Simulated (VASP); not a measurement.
# FrI (Fm-3m) in VASP: further runs

FrI is run at these levels: r2SCAN; tasks: single point.

All numbers are computed with VASP 6.6.1; they aren't measurements. Logs are shortened: lines on timing, memory, paths and dates and some standing lists are left out, and cuts for length are marked.

## 1. The cell of the first run

It takes space group Fm-3m (No. 225, cubic). Conventional cell: a = 7.989 Å, b = 7.989 Å, c = 7.989 Å, α = 90.00°, β = 90.00°, γ = 90.00°. Within 5.2 Å of Fr (site symmetry m-3m) lie 6 I at 3.99 Å. Within 5.2 Å of I (site symmetry m-3m) lie 6 Fr at 3.99 Å.

## 2. Single point, r2SCAN (63.75 Å³/atom)

Contents of POSCAR:

```
FrI
1.0
    0.0000000000      3.9947282707      3.9947282707
    3.9947282707      0.0000000000      3.9947282707
    3.9947282707      3.9947282707      0.0000000000
Fr I
1 1
Direct
    0.5000000000      0.5000000000      0.5000000000
    0.0000000000      0.0000000000      0.0000000000
```

Contents of INCAR.step1:

```
SYSTEM = FrI
PREC = Accurate
ENCUT = 550
ISMEAR = 0
SIGMA = 0.05
LREAL = .False.
LASPH = .True.
NELM = 120
NBANDS = 15
GGA = PE
ALGO = Normal
EDIFF = 1E-5
LWAVE = .True.
LCHARG = .False.
GGA_COMPAT = .False.
```

Contents of INCAR.step2:

```
SYSTEM = FrI
PREC = Accurate
ENCUT = 550
EDIFF = 1E-6
ISMEAR = 0
SIGMA = 0.05
LREAL = .False.
LASPH = .True.
NELM = 120
ALGO = Normal
ISIF = 2
LWAVE = .False.
LCHARG = .True.
METAGGA = R2SCAN
LMIXTAU = .True.
LELF = .True.
LVHAR = .True.
NBANDS = 15
ISTART = 1
GGA_COMPAT = .False.
```

Contents of KPOINTS:

```
Automatic mesh
0
Gamma
  6 6 6
  0 0 0
```

Potentials or basis: VASP PAW PBE potentials, release 64 (Fr_sv, I).

The run is started by

```bash
> cat potpaw_PBE.64/Fr_sv/POTCAR potpaw_PBE.64/I/POTCAR > POTCAR
> cp INCAR.step1 INCAR
> mpirun -np 1 vasp_std > vasp.out
> cp INCAR.step2 INCAR
> mpirun -np 1 vasp_std > vasp.out
```

OUTCAR:

```text
SYSTEM = FrI
   PREC = Accurate
   ENCUT = 550
   EDIFF = 1E-6
   ISMEAR = 0
   LREAL = .False.
   LASPH = .True.
   NELM = 120
   ISIF = 2
   METAGGA = R2SCAN
   ISTART = 1

 ion  position               nearest neighbor table
   1  0.500  0.500  0.500-
   2  0.000  0.000  0.000-

  LATTYP: Found a face centered cubic cell.
 ALAT       =     7.9894565414

  Lattice vectors:

 A1 = (   0.0000000000,   3.9947282707,   3.9947282707)
 A2 = (   3.9947282707,   0.0000000000,   3.9947282707)
 A3 = (   3.9947282707,   3.9947282707,   0.0000000000)

Analysis of symmetry for initial positions (statically):
=====================================================================
 Subroutine PRICEL returns:
 Original cell was already a primitive cell.

 Routine SETGRP: Setting up the symmetry group for a
 face centered cubic supercell.

 Subroutine GETGRP returns: Found 48 space group operations
 (whereof 48 operations were pure point group operations)
 out of a pool of 48 trial point group operations.

The static configuration has the point symmetry O_h .

Analysis of symmetry for dynamics (positions and initial velocities):
=====================================================================
 Subroutine PRICEL returns:
 Original cell was already a primitive cell.

 Routine SETGRP: Setting up the symmetry group for a
 face centered cubic supercell.

 Subroutine GETGRP returns: Found 48 space group operations
 (whereof 48 operations were pure point group operations)
 out of a pool of 48 trial point group operations.

The dynamic configuration has the point symmetry O_h .

 Subroutine INISYM returns: Found 48 space group operations
 (whereof 48 operations are pure point group operations),
 and found     1 'primitive' translations

----------------------------------------------------------------------------------------

                                     Primitive cell

  volume of cell :     127.4946

  direct lattice vectors                    reciprocal lattice vectors
     0.000000000  3.994728271  3.994728271    -0.125164959  0.125164959  0.125164959
     3.994728271  0.000000000  3.994728271     0.125164959 -0.125164959  0.125164959
     3.994728271  3.994728271  0.000000000     0.125164959  0.125164959 -0.125164959

  length of vectors
     5.649398898  5.649398898  5.649398898     0.216792068  0.216792068  0.216792068

  position of ions in fractional coordinates (direct lattice)
     0.500000000  0.500000000  0.500000000
     0.000000000  0.000000000  0.000000000

  ion indices of the primitive-cell ions
   primitive index   ion index
                 1           1
                 2           2

----------------------------------------------------------------------------------------

 KPOINTS: Automatic mesh

Automatic generation of k-mesh.
 Grid dimensions read from file:
 generate k-points for:    6    6    6

 Generating k-lattice:

  Cartesian coordinates                     Fractional coordinates (reciprocal lattice)
    -0.020860826  0.020860826  0.020860826     0.166666667  0.000000000  0.000000000
     0.020860826 -0.020860826  0.020860826     0.000000000  0.166666667  0.000000000
     0.020860826  0.020860826 -0.020860826     0.000000000  0.000000000  0.166666667

  Length of vectors
     0.036132011  0.036132011  0.036132011

  Shift w.r.t. Gamma in fractional coordinates (k-lattice)
     0.000000000  0.000000000  0.000000000

 Subroutine IBZKPT returns following result:
 ===========================================

 Found     16 irreducible k-points:

 Following reciprocal coordinates:
            Coordinates               Weight
  0.000000  0.000000  0.000000      1.000000
  0.166667  0.000000  0.000000      8.000000
  0.333333  0.000000  0.000000      8.000000
  0.500000  0.000000  0.000000      4.000000
  0.166667  0.166667  0.000000      6.000000
  0.333333  0.166667  0.000000     24.000000
[... 8 lines left out ...]
 -0.333333  0.333333  0.166667     24.000000
 -0.333333  0.500000  0.166667     12.000000
   k-points           NKPTS =     16   k-points in BZ     NKDIM =     16   number of bands    NBANDS=     15
   number of dos      NEDOS =    301   number of ions     NIONS =      2
   total plane-waves  NPLWV = 110592
   dimension x,y,z NGX =    48 NGY =   48 NGZ =   48
   dimension x,y,z NGXF=    96 NGYF=   96 NGZF=   96
   ions per type =               1   1
   NGX,Y,Z   is equivalent  to a cutoff of  14.13, 14.13, 14.13 a.u.
   NGXF,Y,Z  is equivalent  to a cutoff of  28.25, 28.25, 28.25 a.u.
 SYSTEM =  FrI
   PREC   = accura    normal or accurate (medium, high low for compatibility)
   ISTART =      1    job   : 0-new  1-cont  2-samecut
   ICHARG =      0    charge: 1-file 2-atom 10-const
   ISPIN  =      1    spin polarized calculation?
   LNONCOLLINEAR =      F non collinear calculations
   LSORBIT =      F    spin-orbit coupling
   LASPH  =      T    aspherical Exc in radial PAW
   ENCUT  =  550.0 eV  40.42 Ry    6.36 a.u.  10.80 10.80 10.80*2*pi/ulx,y,z
   NELM   =    120;   NELMIN=  2; NELMDL=  0     # of ELM steps
   EDIFF  = 0.1E-05   stopping-criterion for ELM
   LREAL  =      F    real-space projection
   EDIFFG = 0.1E-04   stopping-criterion for IOM
   NSW    =      0    number of steps for IOM
   IBRION =     -1    ionic relax: 0-MD 1-quasi-New 2-CG
   NFREE  =      0    steps in history (QN), initial steepest desc. (CG)
   ISIF   =      2    stress and relaxation
   ISYM   =      2    0-nonsym 1-usesym 2-fastsym
   POTIM  = 0.5000    time-step for ionic-motion
   TEBEG  =    0.0;   TEEND  =   0.0 temperature during run
   PSTRESS=    0.0 pullay stress
   NELECT =      16.0000    total number of electrons
   NUPDOWN=      -1.0000    fix difference up-down
   EMIN   =  10.00;   EMAX   =-10.00  energy-range for DOS
   EFERMI =   0.00;   METHOD = LEGACY
   ISMEAR =     0;   SIGMA  =   0.05  broadening in eV -4-tet -1-fermi 0-gaus
   EFERMI_NEDOS =   21; number of points for ismear=-14 and -15
   IALGO  =     38    algorithm
   IMIX   =      4    mixing-type and parameters
     AMIX     =   0.40;   BMIX     =  1.00
     AMIX_MAG =   1.60;   BMIX_MAG =  1.00
  volume/ion in A,a.u.               =      63.75       430.19
  Fermi-wavevector in a.u.,A,eV,Ry     =   0.819630  1.548875  9.140292  0.671793
  Thomas-Fermi vector in A             =   1.930468
   LORBIT       =      0    0 simple, 1 ext, 2 COOP (PROOUT), +10 PAW based schemes
   METAGGA = R2SCAN    functional components
   LHFCALC =     F    Hartree Fock is set to
   AEXX    =    0.0000 exact exchange contribution
   IVDW    =     0    specifies the selected vdW correction
   LEPSILON=     F    determine dielectric tensor
   LRPA    =     F    only Hartree local field effects (RPA)
 non-spin polarized calculation
 Gauss-broadening in eV      SIGMA  =   0.05
  energy-cutoff  :      550.00
  volume of cell :      127.49
 maximum number of plane-waves:      3765
 NGX is ok and might be reduce to    48
   NGX = 21   NGY = 21   NGZ = 21

 number of electron      16.0000000 magnetization

 Free energy of the ion-electron system (eV)
  ---------------------------------------------------
  ext. energy  EPLUGINS =         0.00000000
  ---------------------------------------------------
  free energy    TOTEN  =       -90.36569376 eV

  energy without entropy =      -90.36569376  energy(sigma->0) =      -90.36569376

 E-fermi :  -0.8068     XC(G=0):  -7.0169

 val. band max:       -1.0591267512   @ k =   0.0000   0.0000   0.0000
 cond. band min:       3.0044382265   @ k =   0.0000   0.0000   0.0000
 fundamental gap:      4.0635649776
 Fermi energy:        -0.8068281791

 k-point     1 :       0.0000    0.0000    0.0000
  band No.  band energies     occupation
      1     -23.5029      2.00000
      2     -11.5129      2.00000
      3      -6.8927      2.00000
      4      -6.8926      2.00000
      5      -6.8926      2.00000
      6      -1.0591      2.00000
      7      -1.0591      2.00000
      8      -1.0591      2.00000
      9       3.0044      0.00000
     10       5.1916      0.00000
     11       5.1916      0.00000
     12       5.1916      0.00000
     13       5.9911      0.00000
     14       5.9911      0.00000
     15       7.5937      0.00000

 k-point     2 :       0.1667    0.0000    0.0000
  band No.  band energies     occupation
      1     -23.5019      2.00000
      2     -11.5184      2.00000
      3      -6.8928      2.00000
      4      -6.8927      2.00000
      5      -6.8892      2.00000
      6      -1.2785      2.00000
      7      -1.1392      2.00000
      8      -1.1392      2.00000
      9       3.5480      0.00000
     10       5.0778      0.00000
     11       5.4535      0.00000
     12       5.4535      0.00000
     13       6.3645      0.00000
     14       6.3645      0.00000
     15       8.4007      0.00000

 k-point     3 :       0.3333    0.0000    0.0000
  band No.  band energies     occupation
      1     -23.4998      2.00000
      2     -11.5292      2.00000
      3      -6.8929      2.00000
      4      -6.8928      2.00000
      5      -6.8825      2.00000
      6      -1.6351      2.00000
      7      -1.2893      2.00000
      8      -1.2893      2.00000
      9       4.6968      0.00000
     10       5.2171      0.00000
     11       6.2021      0.00000
     12       6.2021      0.00000
     13       7.3068      0.00000
     14       7.3068      0.00000
     15       8.6713      0.00000
[... 199 lines left out ...]
 k-point    15 :      -0.3333    0.3333    0.1667
  band No.  band energies     occupation
      1     -23.4977      2.00000
      2     -11.5069      2.00000
      3      -7.0057      2.00000
      4      -7.0027      2.00000
      5      -6.8820      2.00000
      6      -1.5164      2.00000
      7      -1.2482      2.00000
      8      -1.2231      2.00000
      9       5.1146      0.00000
     10       5.1939      0.00000
     11       6.2117      0.00000
     12       6.6673      0.00000
     13       7.7119      0.00000
     14       8.3522      0.00000
     15       8.5630      0.00000

 k-point    16 :      -0.3333    0.5000    0.1667
  band No.  band energies     occupation
      1     -23.4974      2.00000
      2     -11.4938      2.00000
      3      -7.0729      2.00000
      4      -7.0097      2.00000
      5      -6.9050      2.00000
      6      -1.3701      2.00000
      7      -1.2005      2.00000
      8      -1.1463      2.00000
      9       4.4219      0.00000
     10       5.7168      0.00000
     11       5.8419      0.00000
     12       6.7111      0.00000
     13       7.6550      0.00000
     14       8.3640      0.00000
     15       8.7208      0.00000

------------------------ aborting loop because EDIFF is reached ----------------------------------------

  FORCE on cell =-STRESS in cart. coord.  units (eV):
  Direction    XX          YY          ZZ          XY          YZ          ZX
  --------------------------------------------------------------------------------------
  -------------------------------------------------------------------------------------
  Total       -0.1364632     -0.1364632     -0.1364632      0.0000000      0.0000000     -0.0000000
  in kB       -1.7148821     -1.7148821     -1.7148821      0.0000000      0.0000000     -0.0000000
  external PRESSURE =      -1.7148821 kB  Pullay stress =       0.0000000 kB

 VOLUME and BASIS-vectors are now :
 -----------------------------------------------------------------------------
  energy-cutoff  :      550.00
  volume of cell :      127.49
      direct lattice vectors                 reciprocal lattice vectors
     0.000000000  3.994728271  3.994728271    -0.125164959  0.125164959  0.125164959
     3.994728271  0.000000000  3.994728271     0.125164959 -0.125164959  0.125164959
     3.994728271  3.994728271  0.000000000     0.125164959  0.125164959 -0.125164959

 POSITION                                       TOTAL-FORCE (eV/Angst)
 -----------------------------------------------------------------------------------
      3.99473      3.99473      3.99473         0.000000      0.000000      0.000000
      0.00000      0.00000      0.00000         0.000000     -0.000000     -0.000000
 -----------------------------------------------------------------------------------
    total drift:                               -0.000000     -0.000000     -0.000000

  FREE ENERGIE OF THE ION-ELECTRON SYSTEM (eV)
  ---------------------------------------------------
  free  energy   TOTEN  =       -90.3656937645 eV

  energy  without entropy=      -90.3656937645  energy(sigma->0) =      -90.36569376
```

It took 2.9 min on 1 thread of Intel Xeon 8259CL, shared host; peak memory 0.39 GiB.

Results:

```
Free energy            : -90.3657 eV
Pressure               : -0.2 GPa
Band gap on the k mesh : 4.06 eV
```

Levels at points of the mesh, in eV from the valence-band top:
| k point | band 4 | band 5 | band 6 | band 7 | band 8 | band 9 | band 10 | band 11 | band 12 | band 13 |
| --- | --- | --- | --- | --- | --- | --- | --- | --- | --- | --- |
| (0.00, 0.00, 0.00) | -5.83 | -5.83 | 0.00 | 0.00 | 0.00 | 4.06 | 6.25 | 6.25 | 6.25 | 7.05 |
| (0.50, 0.00, 0.00) | -5.83 | -5.82 | -0.73 | -0.30 | -0.30 | 6.31 | 6.66 | 8.15 | 8.15 | 8.63 |
| (0.50, 0.50, 0.00) | -5.92 | -5.92 | -0.15 | -0.04 | -0.04 | 4.92 | 6.18 | 7.95 | 8.06 | 8.15 |

Caveat: the PAW data sets were made with another functional, which shifts forces and pressure a little; spin-orbit coupling is left out, which moves the levels of the heavy elements.

(Continued in part 2 of 2.)
